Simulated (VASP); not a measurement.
Gd:

```
Gd
1.0
    -2.03841    2.03841    2.03841
     2.03841   -2.03841    2.03841
     2.03841    2.03841   -2.03841
Gd
1
Direct
  0.00000 0.00000 0.00000
```

This isn't the form of Gd at room conditions, which is hcp.

Base run:

```yaml
Program: VASP 6.6.1
Functional: PBEsol
Potentials_or_basis: VASP PAW PBE potentials, release 64 (Gd)
Cutoff: 690 eV
k_mesh: 9 × 9 × 9
Occupations: fermi-dirac, width 0.05 eV
Spin: collinear spin, ferromagnetic start
Starting_moments: "[7.0] μB"
```

Its results: pressure -2.8 GPa; net moment 7.62 μB per cell; site moments Gd +7.00 μB.

**Question.** The run is repeated on the same cell with these changes: cutoff from 690 eV to 520 eV; further incar settings from ALGO = All; EDIFF = 1e-06; NBANDS = 19 to ALGO = Normal; EDIFF = 1e-06; NBANDS = 19. What comes out?

**Answer.** Pressure -2.3 GPa; net moment 7.61 μB per cell; site moments Gd +7.00 μB.

Caveats: the PAW data sets were made with another functional, which shifts forces and pressure a little.

Cost: two timed runs behind this (PBEsol single point) took 1.7 min of wall time each, on 1 to 4 MPI ranks of Intel Xeon Platinum 8259CL (Skylake/Cascade Lake) or Intel Xeon Platinum 8488C (Sapphire Rapids). Launch command of the longer: `mpirun -np 1 vasp_std > vasp.out`. The hosts were shared with other jobs, which can slow a run.
